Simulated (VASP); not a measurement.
Input of a VASP 6.6.1 run:

Contents of INCAR:

```
SYSTEM = SnSe2
ALGO = Normal ; EDIFF = 1E-6
ENCUT = 500 ; GGA = PE
GGA_COMPAT = .FALSE. ; ISIF = 2
ISMEAR = 0 ; LASPH = .TRUE.
LCHARG = .TRUE. ; LELF = .TRUE.
LREAL = .FALSE. ; LVHAR = .TRUE.
LWAVE = .FALSE. ; NBANDS = 20
NELM = 120 ; PREC = Accurate
SIGMA = 0.05
```

KPOINTS

```
k-points
0
G
  12 12 6
  0 0 0
```

Contents of POSCAR:

```
SnSe2
1.0
    3.8109987816      0.0000000000      0.0000000000
   -1.9054993908      3.3004217586      0.0000000000
    0.0000000000      0.0000000000      6.1370000000
Sn Se
1 2
Direct
    0.0000000000      0.0000000000      0.0000000000
    0.3371207281      0.6742414561      0.2500000000
    0.6704540614      0.3409081228      0.7500000000
```

Potentials or basis: VASP PAW PBE potentials, release 64 (Sn_d, Se).

The run is started by

```sh
$ cat potpaw_PBE.64/Sn_d/POTCAR potpaw_PBE.64/Se/POTCAR > POTCAR
$ mpirun -np 1 vasp_std > vasp.out
```

Question: Predict the band gap on the k mesh.

Answer: 0.70 eV (least direct gap 1.09 eV).

Question: What does it give for the largest force?

Answer: 0.745 eV/Å.

Question: What does it give for the pressure?

Answer: 5.4 GPa.

Forces in eV/Å, atoms in the order of the input:
```
Sn   0.000  0.166  0.000
Se   0.000 -0.080  0.740
Se   0.000 -0.086 -0.740
```

Caveat: the cell differs from its parent crystal (all Se atoms moved +0.025 Å, as atom 2 along Cartesian [0 1 0]); the cell stands under pressure; semilocal functionals underestimate gaps, and a narrow one can read as zero; spin-orbit coupling is left out, which moves the levels of the heavy elements; this functional lacks dispersion, which binds layers or chains, so the pressure and a relaxed spacing across them are unreliable. A k mesh can miss the band edges.

Time and hardware: the PBE single point behind this (3 atoms in its input) took 5 min of wall time on one MPI rank of virtual AMD Turin. The host was shared with other jobs, which can slow a run.
